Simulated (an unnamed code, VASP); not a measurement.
**Cs in VASP and in the unnamed code**

```xyz
1
Lattice="0.0000 3.8770 3.8770 3.8770 0.0000 3.8770 3.8770 3.8770 0.0000" Properties=species:S:1:pos:R:3 pbc="T T T"
Cs    0.0000    0.0000    0.0000
```

Alike in both runs: task relaxation of cell and atoms; functional PBE; k mesh 10 × 10 × 10; occupations fermi-dirac, width 0.05 eV; no spin polarisation.

```csv
,VASP,unnamed code
version,VASP 6.6.1,unnamed code
potentials or method,"VASP PAW PBE potentials, release 64 (Cs_sv)","PAW with the unnamed code's default frozen-core files, scalar-relativistic"
plane-wave cutoff (eV),600,420
valence electrons in the cell,9,9
```

The unnamed code gave:

* relaxed volume (Å³/atom): 116.55
* relaxed length of the cell vector where the two differ most in proportion (Å): 5.483

Estimate VASP's values.

relaxed volume (Å³/atom): 117.30; relaxed length of the cell vector where the two differ most in proportion (Å): 5.495.

Neither program's run includes spin-orbit coupling.

Cost of the runs:

- unnamed code: 6.2 s of wall time on 1 thread of an Arm Neoverse V1, started by `dft run input.yaml --threads 1 --pin off --max-ram 2048MiB --backend cpu --events-out ev --progress --plain --runs-dir out`.

Each time is that of a single run on a shared host, so it is rough. The unnamed code's time covers its whole relaxation, of 2 steps. The unnamed code was a development build.
